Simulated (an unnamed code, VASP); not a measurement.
Given: the input of a run of the unnamed code on Pb.

The input input.yaml:

```yaml
crystal:
  lattice:
    - [-1.9796595667, 1.9796595667, 1.9796595667]
    - [1.9796595667, -1.9796595667, 1.9796595667]
    - [1.9796595667, 1.9796595667, -1.9796595667]
  atoms:
    - { symbol: Pb, position: [0.0, 0.0, 0.0] }
hamiltonian:
  xc: rpbe
  pseudopotentials: { kind: paw }
  dispersion: d3bj
kpoints:
  mp_grid: { grid: [9, 9, 9] }
scf:
  occupations: { method: fermi_dirac, width: 0.05 }
output:
  forces: true
  stress: true
  eigenvalues: true
relax:
  f_tol: 0.01
  max_steps: 40
  cell: { stress_tol: 0.05 }
```

Potentials or basis: unnamed-code PAW.

Run with:

```sh
$ dft run input.yaml --threads 2 --pin off --max-ram 5632MiB --backend cpu --events-out ev --progress --plain --runs-dir out
```

Problem. Translate it to VASP 6.6.1. Potentials there: VASP PAW PBE potentials, release 64 (Pb_d).

Solution. As run (the cutoff follows the program's own potentials):

INCAR

```
  ALGO = Normal
  EDIFF = 1E-6
  EDIFFG = -0.01
  ENCUT = 600
  GGA = RP
  IBRION = 2
  ISIF = 3
  ISMEAR = -1
  IVDW = 12
  LASPH = True
  LCHARG = False
  LREAL = False
  LWAVE = False
  NELM = 80
  NSW = 60
  PREC = Accurate
  SIGMA = 0.05
```

Contents of KPOINTS:

```
k-points
0
Gamma
  9 9 9
```

The input POSCAR:

```
Pb
1.0
   -1.9796595667      1.9796595667      1.9796595667
    1.9796595667     -1.9796595667      1.9796595667
    1.9796595667      1.9796595667     -1.9796595667
Pb
1
Direct
    0.0000000000      0.0000000000      0.0000000000
```

Potentials or basis: VASP PAW PBE potentials, release 64 (Pb_d).

Launch:

```bash
$ cat potpaw_PBE.64/Pb_d/POTCAR > POTCAR
$ mpirun -np 1 vasp_std > vasp.out
```

Both were run:

|  | VASP | unnamed code | unnamed code less VASP |
| --- | --- | --- | --- |
| gap on the k mesh at the Fermi level, each at its own relaxed structure (eV) | none | none | - |
| relaxed volume (Å³/atom) | 22.60 | 22.61 | +0.005 |
| relaxed cell length with the largest relative difference (Å) | 3.085 | 3.085 | +0.0002 |

VASP's potentials were made for PBE, not for RPBE. A gap of «none» marks a metal or a gap that the smearing closes.

Spin-orbit coupling is off throughout. Noted on VASP's run: the volume moved by over 15 %. Noted on the unnamed code's run: the volume moved by over 15 %; the plane-wave basis is chosen anew once the cell has moved, so the energies of steps on either side of that aren't comparable.

Time and hardware:

|  | unnamed code | VASP |
| --- | --- | --- |
| wall time | 2.8 s | not given |
| run on | 2 threads | 1 core |
| processor | Arm Neoverse V2 | Intel Xeon 8259CL |
| launch command | `dft run input.yaml --threads 2 --pin off --max-ram 5632MiB --backend cpu --events-out ev --progress --plain --runs-dir out` | `mpirun -np 1 vasp_std > vasp.out` |

Each run was timed once on a shared host, so it is rough. The unnamed code's time covers its whole relaxation, of 6 steps. The unnamed code was a development build. These times show the scale of the cost.
